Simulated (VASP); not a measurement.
# Al3BN2 (P-3m1) in VASP: further runs, part 2 of 2

VASP 6.6.1.

## (3) Single point, PBE, collinear spin, ferromagnetic start

This run uses another cell than the first one, of 11.14 Å³/atom.

INCAR reads:

```
ALGO     = Normal         # electronic algorithm
EDIFF    = 1E-6           # SCF threshold, eV
ENCUT    = 520            # plane-wave cutoff, eV
GGA      = PE             # functional
ISIF     = 2              # what is computed and relaxed
ISMEAR   = 0              # smearing method
ISPIN    = 2              # spin polarisation
LASPH    = True           # aspherical terms in the spheres
LCHARG   = False          # write CHGCAR
LORBIT   = 11             # projections on sites
LREAL    = False          # projectors in reciprocal space
LWAVE    = False          # write WAVECAR
MAGMOM   = 0 0 0 0 1 1    # initial moments
NBANDS   = 24             # bands
NELM     = 150            # most SCF steps
PREC     = Accurate       # precision mode
SIGMA    = 0.1            # smearing width, eV
```

KPOINTS reads:

```
k-points
0
Gamma
  6 6 2
```

POSCAR reads:

```
Al3BN2
1.0
    3.1151510300      0.0000000000      0.0000000000
   -1.5575755200      2.6977999300      0.0000000000
    0.0000000000      0.0000000000      7.9519667500
Al B N
3 1 2
Direct
    0.3333333300      0.6666666700      0.6650000200
    0.6666666700      0.3333333300      0.3349999800
    0.0000000000      0.0000000000      0.0000000000
    0.0000000000      0.0000000000      0.5000000000
    0.3333333300      0.6666666700      0.1647000000
    0.6666666700      0.3333333300      0.8353000000
```

Potentials or basis: VASP PAW PBE potentials, release 64 (Al, B, N).

Run with:

```
> cat potpaw_PBE.64/Al/POTCAR potpaw_PBE.64/B/POTCAR potpaw_PBE.64/N/POTCAR > POTCAR
> mpirun -np 1 vasp_std > vasp.out
```

OUTCAR:

```text
EDIFF = 1E-6
   ENCUT = 520
   GGA = PE
   ISIF = 2
   ISMEAR = 0
   ISPIN = 2
   LASPH = True
   LORBIT = 11
   LREAL = False
   NELM = 150
   PREC = Accurate

 ion  position               nearest neighbor table
   1  0.333  0.667  0.665-   4 2.23   4 2.23   4 2.23   6 2.25   6 2.25   6 2.25   2 3.18   2 3.18
                             2 3.18   3 3.21   3 3.21   3 3.21
   2  0.667  0.333  0.335-   4 2.23   4 2.23   4 2.23   5 2.25   5 2.25   5 2.25   1 3.18   1 3.18
                             1 3.18   3 3.21   3 3.21   3 3.21
   3  0.000  0.000  0.000-   5 2.22   6 2.22   6 2.22   5 2.22   6 2.22   5 2.22   1 3.21   2 3.21
                             1 3.21   2 3.21   2 3.21   1 3.21
   4  0.000  0.000  0.500-   1 2.23   2 2.23   2 2.23   1 2.23   2 2.23   1 2.23
   5  0.333  0.667  0.165-   3 2.22   3 2.22   3 2.22   2 2.25   2 2.25   2 2.25
   6  0.667  0.333  0.835-   3 2.22   3 2.22   3 2.22   1 2.25   1 2.25   1 2.25

  LATTYP: Found a hexagonal cell.
 ALAT       =     3.1151510300
 C/A-ratio  =     2.5526745488

  Lattice vectors:

 A1 = (   3.1151510300,   0.0000000000,   0.0000000000)
 A2 = (  -1.5575755200,   2.6977999300,   0.0000000000)
 A3 = (   0.0000000000,   0.0000000000,   7.9519667500)
[... 934 lines left out ...]
  Total       -9.4238939     -9.4238939     -9.4701445      0.0000000      0.0000000     -0.0000000
  in kB     -225.9319072   -225.9319075   -227.0407363      0.0000004      0.0000000     -0.0000000
  external PRESSURE =    -226.3015170 kB  Pullay stress =       0.0000000 kB

 VOLUME and BASIS-vectors are now :
 -----------------------------------------------------------------------------
  energy-cutoff  :      520.00
  volume of cell :       66.83
      direct lattice vectors                 reciprocal lattice vectors
     3.115151030  0.000000000  0.000000000     0.321011723  0.185336205  0.000000000
    -1.557575520  2.697799930  0.000000000     0.000000000  0.370672409  0.000000000
     0.000000000  0.000000000  7.951966750     0.000000000  0.000000000  0.125755053

 POSITION                                       TOTAL-FORCE (eV/Angst)
 -----------------------------------------------------------------------------------
     -0.00000      1.79853      5.28806         0.000000      0.000000      2.965557
      1.55758      0.89927      2.66391         0.000000     -0.000000     -2.965557
      0.00000      0.00000      0.00000         0.000000      0.000000      0.000000
      0.00000      0.00000      3.97598         0.000000      0.000000      0.000000
     -0.00000      1.79853      1.30969         0.000000      0.000000     -0.609656
      1.55758      0.89927      6.64228        -0.000000     -0.000000      0.609656
 -----------------------------------------------------------------------------------
    total drift:                               -0.000000     -0.000000     -0.000000

  FREE ENERGIE OF THE ION-ELECTRON SYSTEM (eV)
  ---------------------------------------------------
  free  energy   TOTEN  =       -36.0707260988 eV

  energy  without entropy=      -36.0575931962  energy(sigma->0) =      -36.06415965

 total charge

# of ion       s       p       d       tot
------------------------------------------
    1        0.350   0.333   0.000   0.684
    2        0.350   0.333   0.000   0.684
    3        0.307   0.288   0.000   0.596
    4        0.757   1.081   0.000   1.838
    5        1.238   2.392   0.000   3.630
    6        1.238   2.392   0.000   3.630
--------------------------------------------------
tot          4.241   6.821   0.000  11.062

 magnetization (x)

# of ion       s       p       d       tot
------------------------------------------
    1       -0.000   0.000   0.000   0.000
    2       -0.000   0.000   0.000   0.000
    3        0.000   0.000   0.000   0.000
    4        0.000   0.000   0.000   0.000
    5       -0.000   0.000   0.000   0.000
    6       -0.000   0.000   0.000   0.000
--------------------------------------------------
tot         -0.000   0.000   0.000   0.000
```

OSZICAR:

```text
N       E                     dE             d eps       ncg     rms          rms(c)
DAV:   1     0.495194487292E+02    0.49519E+02   -0.92218E+03  1344   0.786E+02
DAV:   2    -0.339377939498E+02   -0.83457E+02   -0.78636E+02  1688   0.162E+02
DAV:   3    -0.388290241836E+02   -0.48912E+01   -0.48238E+01  1776   0.381E+01
DAV:   4    -0.388624387662E+02   -0.33415E-01   -0.33407E-01  1496   0.349E+00
DAV:   5    -0.388628694436E+02   -0.43068E-03   -0.43067E-03  1816   0.397E-01    0.113E+01
DAV:   6    -0.362982932239E+02    0.25646E+01   -0.90897E+00  1664   0.162E+01    0.479E+00
DAV:   7    -0.361219991469E+02    0.17629E+00   -0.22175E+00  1728   0.759E+00    0.270E+00
DAV:   8    -0.360772591714E+02    0.44740E-01   -0.27096E-01  1608   0.247E+00    0.143E+00
DAV:   9    -0.360729975019E+02    0.42617E-02   -0.68072E-02  1752   0.140E+00    0.551E-01
DAV:  10    -0.360706543218E+02    0.23432E-02   -0.12789E-02  1696   0.651E-01    0.196E-01
DAV:  11    -0.360706519928E+02    0.23290E-05   -0.20031E-03  1808   0.254E-01    0.117E-01
DAV:  12    -0.360707230382E+02   -0.71045E-04   -0.25279E-04  1704   0.905E-02    0.559E-02
DAV:  13    -0.360707252252E+02   -0.21870E-05   -0.51937E-05  1648   0.383E-02    0.180E-02
DAV:  14    -0.360707245527E+02    0.67244E-06   -0.11053E-05  1728   0.185E-02    0.630E-03
DAV:  15    -0.360707258534E+02   -0.13007E-05   -0.21110E-06  1504   0.795E-03    0.273E-03
DAV:  16    -0.360707260988E+02   -0.24534E-06   -0.31701E-07   832   0.312E-03
   1 F= -.36070726E+02 E0= -.36064160E+02  d E =-.131329E-01  mag=     0.0001
```

stdout:

```text
POSCAR found type information on POSCAR AlB N
 POSCAR found :  3 types and       6 ions
 scaLAPACK will be used
 LDA part: xc-table for (Slater+PW92), standard interpolation
 POSCAR, INCAR and KPOINTS ok, starting setup
 FFT: planning ... GRIDC
 FFT: planning ... GRID_SOFT
 FFT: planning ... GRID
 WAVECAR not read
 entering main loop
```

Run time: 18 s. Hardware: 1 thread of Intel Xeon 6975P-C (Granite Rapids), shared host; peak memory 0.21 GiB.

What came out:

```
Free energy                                           : -36.0707 eV
Pressure                                              : -22.6 GPa
Largest force                                         : 2.966 eV/Å
Band gap on the k mesh                                : zero (filled and empty bands overlap)
Net moment                                            : 0.00 μB per cell
Valence electrons inside the program's atomic spheres : Al 0.68, 0.60 (each value once); B 1.84; N 3.63
```

Forces on the atoms (eV/Å):
```
Al   0.000  0.000  2.966
Al   0.000  0.000 -2.966
Al   0.000  0.000  0.000
B    0.000  0.000  0.000
N    0.000  0.000 -0.610
N    0.000  0.000  0.610
```

Caveat: the k points lie up to 0.40 Å⁻¹ apart, too coarse for converged energies and pressures of a metal; forces of over 1 eV/Å act on the atoms, so gaps and moduli don't describe the material at rest.

## (4) Single point, PBE

This run uses another cell than the first one, of 9.35 Å³/atom.

INCAR reads:

```
PREC = Accurate
ENCUT = 520
EDIFF = 1E-6
ISMEAR = 0
SIGMA = 0.1
LREAL = False
LASPH = True
NELM = 80
ALGO = Normal
ISIF = 2
LWAVE = False
LCHARG = False
GGA = PE
NBANDS = 20
```

KPOINTS reads:

```
regular mesh
0
Gamma
  18 18 6
```

POSCAR reads:

```
Al3BN2
1.0
    2.8683432485      0.0000000000      0.0000000000
   -1.4341716242      2.4840581199      0.0000000000
    0.0000000000      0.0000000000      7.8696376923
Al B N
3 1 2
Direct
    0.3333333333      0.6666666667      0.6999379976
    0.6666666667      0.3333333333      0.3000620024
    0.0000000000      0.0000000000      0.0000000000
    0.0000000000      0.0000000000      0.5000000000
    0.3333333333      0.6666666667      0.1491851544
    0.6666666667      0.3333333333      0.8508148456
```

Run with:

```
> cat potpaw_PBE.64/Al/POTCAR potpaw_PBE.64/B/POTCAR potpaw_PBE.64/N/POTCAR > POTCAR
> mpirun -np 1 vasp_std > vasp.out
```

Run time: 69 s. Hardware: 1 thread of Intel Xeon 6975P-C (Granite Rapids), shared host; peak memory 0.32 GiB.

The run converged. Its results:

| Property | Result |
| --- | --- |
| Free energy | -38.2982 eV |
| Pressure | -0.2 GPa |
| Largest force | 0.013 eV/Å |
| Band gap on the k mesh | zero (bands 11 and 12 overlap by 6.40 eV) |

Forces in eV/Å, atoms in the order of the input:
```
Al   0.000  0.000  0.013
Al   0.000  0.000 -0.013
Al   0.000  0.000  0.000
B    0.000  0.000  0.000
N    0.000  0.000  0.005
N    0.000  0.000 -0.005
```

Levels at points of the mesh, in eV from the Fermi level:
```tsv
k point	band 9	band 10	band 11	band 12	band 13	band 14
(0.00, 0.00, 0.00)	-1.80	-1.46	3.35	4.56	4.56	4.90
(0.50, 0.00, 0.00)	-3.89	-3.06	-2.24	1.84	2.03	3.96
(0.00, 0.00, 0.50)	-1.80	-1.80	4.55	4.55	4.55	4.94
(0.50, 0.00, 0.50)	-3.90	-3.08	-1.37	2.08	2.63	4.02
```

## (5) Relaxation of cell and atoms, PBE

INCAR reads:

```
PREC     = Accurate       # precision mode
ENCUT    = 600            # plane-wave cutoff, eV
EDIFF    = 1E-7           # SCF threshold, eV
ISMEAR   = 0              # smearing method
SIGMA    = 0.1            # smearing width, eV
LREAL    = False          # projectors in reciprocal space
LASPH    = True           # aspherical terms in the spheres
NELM     = 60             # most SCF steps
ALGO     = Normal         # electronic algorithm
ISIF     = 3              # what is computed and relaxed
LWAVE    = False          # write WAVECAR
LCHARG   = False          # write CHGCAR
GGA      = PE             # functional
IBRION   = 2              # ionic algorithm
NSW      = 100            # ionic steps
EDIFFG   = -0.01          # ionic threshold
```

KPOINTS is that of step 4.

POSCAR reads:

```
Al3BN2
1.0
    2.8734196326      0.0000000000      0.0000000000
   -1.4367098163      2.4884543976      0.0000000000
    0.0000000000      0.0000000000      7.8599989273
Al B N
3 1 2
Direct
    0.3333333333      0.6666666667      0.6996369796
    0.6666666667      0.3333333333      0.3003630204
    0.0000000000      0.0000000000      0.0000000000
    0.0000000000      0.0000000000      0.5000000000
    0.3333333333      0.6666666667      0.1493750282
    0.6666666667      0.3333333333      0.8506249718
```

Run with:

```
> cat potpaw_PBE.64/Al/POTCAR potpaw_PBE.64/B/POTCAR potpaw_PBE.64/N/POTCAR > POTCAR
> mpirun -np 1 vasp_std > vasp.out
```

Run time: 3.2 min. Hardware: 1 thread of Intel Xeon 6975P-C (Granite Rapids), shared host; peak memory 0.34 GiB.

The run converged. Its results:

* Free energy: -38.3025 eV
* Relaxed volume: 9.33 Å³/atom
* Relaxed cell: a = 2.867 Å, b = 2.867 Å, c = 7.866 Å, α = 90.00°, β = 90.00°, γ = 120.00°
* Space group after relaxing (to 0.1 Å): P-3m1 (No. 164)
* Energy gained by relaxing: 0.2 meV/atom
* Ionic steps: 6
* Pressure after relaxing: 0.0 GPa
* Band gap on the k mesh: zero (bands 11 and 12 overlap by 6.41 eV)

Step by step:
| step | energy change (eV) | largest force (eV/Å) | pressure (GPa) | volume (Å³) |
| --- | --- | --- | --- | --- |
| 1 | 0.0000 | 0.0530 | -0.78 | 56.20 |
| 2 | -0.0008 | 0.0238 | 0.55 | 55.83 |
| 3 | -0.0011 | 0.0182 | 0.12 | 55.95 |
| 4 | -0.0011 | 0.0105 | -0.02 | 55.99 |
| 5 | -0.0011 | 0.0104 | 0.00 | 55.99 |
| 6 | -0.0012 | 0.0019 | -0.01 | 55.99 |

Final structure:
```
Al B N
1.0
     2.86689    0.00000    0.00000
    -1.43345    2.48280    0.00000
     0.00000    0.00000    7.86619
Al B N
3 1 2
Direct
  0.33333 0.66667 0.69998
  0.66667 0.33333 0.30002
  0.00000 0.00000 0.00000
  0.00000 0.00000 0.50000
  0.33333 0.66667 0.14921
  0.66667 0.33333 0.85079
```

Levels at points of the mesh, in eV from the Fermi level:
```csv
k point,band 7,band 8,band 9,band 10,band 11,band 12,band 13,band 14,band 15
"(0.00, 0.00, 0.00)",-2.33,-1.81,-1.81,-1.46,3.36,4.57,4.57,4.91,7.60
"(0.50, 0.00, 0.00)",-3.93,-3.92,-3.90,-3.08,-2.25,1.85,2.03,3.95,5.45
"(0.00, 0.00, 0.50)",-2.34,-2.34,-1.81,-1.81,4.55,4.55,4.56,4.95,6.41
"(0.50, 0.00, 0.50)",-5.53,-4.34,-3.92,-3.09,-1.38,2.08,2.63,4.02,4.57
```

## (6) Summary

| task | spin | cell | k mesh | cutoff (eV) | gap on the mesh (eV) | pressure (GPa) | moment (μB) | largest force (eV/Å) |
| --- | --- | --- | --- | --- | --- | --- | --- | --- |
| single point | collinear, ferromagnetic start | a = 2.873, b = 2.873, c = 7.860 Å, angles 90.0, 90.0, 120.0°, 6 atoms, atomic positions A | 6 × 6 × 2 | 520 | none | -0.3 | 0.39 | 0.02 |
| single point | collinear, ferromagnetic start | a = 3.115, b = 3.115, c = 7.952 Å, angles 90.0, 90.0, 120.0°, 6 atoms, atomic positions B | 6 × 6 × 2 | 520 | none | -22.6 | 0.00 | 2.97 |
| single point | off | a = 2.868, b = 2.868, c = 7.870 Å, angles 90.0, 90.0, 120.0°, 6 atoms, atomic positions C | 18 × 18 × 6 | 520 | none | -0.2 | - | 0.01 |
| relaxation of cell and atoms | off | relaxed from a = 2.873, b = 2.873, c = 7.860 Å, angles 90.0, 90.0, 120.0°, 6 atoms, atomic positions A | 18 × 18 × 6 | 600 | none | 0.0 | - | - |

Alike in all rows: level PBE; potentials or basis VASP PAW PBE potentials, release 64 (Al, B, N); smearing gaussian 0.1 eV.

Caveats: some runs use coarse meshes; a moment this small can come from the mesh or the smearing (at least some runs); forces of over 1 eV/Å act on the atoms, so gaps and moduli don't describe the material at rest (at least some runs).

Total energies depend on the potentials used, so only differences within one code and one set of settings carry meaning.
